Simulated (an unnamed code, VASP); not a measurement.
# Cs: VASP beside the unnamed code

```
Cs
1.0
     5.58361    0.00000    0.00000
    -2.79181    4.83555    0.00000
     0.00000    0.00000    9.19252
Cs
2
Direct
  0.33333 0.66667 0.25000
  0.66667 0.33333 0.75000
```

Alike in both runs: task single point; functional r2SCAN; k mesh 8 × 8 × 4; occupations fermi-dirac, width 0.1 eV; no spin polarisation.

|  | VASP | unnamed code |
| --- | --- | --- |
| version | VASP 6.6.1 | unnamed code |
| potentials or method | VASP PAW PBE potentials, release 64 (Cs_sv) | plane waves (500 eV) with PAW, scalar-relativistic |
| plane-wave cutoff (eV) | 520 | 500 |
| valence electrons in the cell | 18 | 18 |

|  | VASP | unnamed code | unnamed code less VASP |
| --- | --- | --- | --- |
| pressure (GPa) | 0.0 | 0.0 | 0.00 |

VASP's potentials were made for PBE, not for r2SCAN. The functional is the same, so the differences come from potentials, cutoffs and numerics.

Spin-orbit coupling is off throughout.

Cost of the runs:

|  | VASP | unnamed code |
| --- | --- | --- |
| wall time | not given | 23 s |
| run on | 1 core | 1 thread |
| processor | virtual AMD Turin | Intel Xeon Platinum 8259CL (Skylake/Cascade Lake) |
| launch command | `mpirun -np 1 vasp_std > vasp.out` | `dft run input.yaml --threads 1 --pin off --max-ram 3584MiB --backend cpu --events-out ev --progress --plain --runs-dir out` |

Each run was timed once on a shared host, so it is rough. A time includes anything else that the run computed. The unnamed code was a development build.
